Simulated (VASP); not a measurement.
Here is a VASP 6.6.1 calculation.

The input INCAR:

```
SYSTEM = KH8O4F
ALGO     = Normal         ! electronic algorithm
EDIFF    = 1E-6           ! SCF threshold, eV
ENCUT    = 1010           ! plane-wave cutoff, eV
GGA      = PE             ! functional
GGA_COMPAT= .False.      
ISIF     = 2              ! what is computed and relaxed
ISMEAR   = -1             ! smearing method
IVDW     = 12             ! dispersion correction
LASPH    = .True.         ! aspherical terms in the spheres
LCHARG   = .False.        ! write CHGCAR
LREAL    = .False.        ! projectors in reciprocal space
LWAVE    = .False.        ! write WAVECAR
NBANDS   = 37             ! bands
NELM     = 120            ! most SCF steps
PREC     = Accurate       ! precision mode
SIGMA    = 0.05           ! smearing width, eV
```

The input KPOINTS:

```
k-points
0
Gamma
  1 1 1
  0 0 0
```

The input POSCAR:

```
KH8O4F
1.0
    5.9739610000      0.0000000000      0.0000000000
    0.0000000000      5.9739610000      0.0000000000
    0.0000000000      0.0000000000      5.9739610000
O H K F
4 8 1 1
Direct
    0.1352588448      0.6724807784      0.6307670971
   -0.0443351672      0.1473890249      1.0091646604
    0.4049657702      0.5658099028      0.0239409048
    0.5590820320      0.8558790241      0.4817861232
    0.0163193456      0.7747432874      0.5855405038
    0.1346508248      0.5495446848      0.5097451865
    0.0234320753      0.2311987668      1.1396622137
    0.0467350125      0.0133048261      0.9953897038
    0.3127989175      0.4879287106      0.1395269310
    0.2935072364      0.6124558492     -0.0882252892
    0.4090886984      0.8130388123      0.5372073924
    0.5464990455      0.8254227419      0.3210556489
    0.6968638842      0.3121518802      0.6839878004
    0.1383692801      0.3688417105      0.3408795232
```

Potentials or basis: VASP PAW PBE potentials, release 64 (O_h, H_h, K_sv, F_h).

Command:

```bash
$ cat potpaw_PBE.64/O_h/POTCAR potpaw_PBE.64/H_h/POTCAR potpaw_PBE.64/K_sv/POTCAR potpaw_PBE.64/F_h/POTCAR > POTCAR
$ mpirun -np 1 vasp_gam > vasp.out
```

Q: What does it give for the largest force?

A: 0.240 eV/Å.

Q: Estimate the pressure.

A: -1.8 GPa.

Q: Predict the dispersion energy per atom.

A: -0.036 eV.

Stress tensor (GPa, compression positive):
```
-1.85 -0.14 -0.11
-0.14 -1.33 -0.48
-0.11 -0.48 -2.25
```

Caveat: the k points lie up to 1.05 Å⁻¹ apart, too coarse for converged energies, forces and pressures.

Cost: the PBE+D3(BJ) single point behind this (14 atoms in its input) needed 23 s of wall time on one MPI rank of Intel Xeon 6975P-C (Granite Rapids). The host was shared with other jobs, which can slow a run.
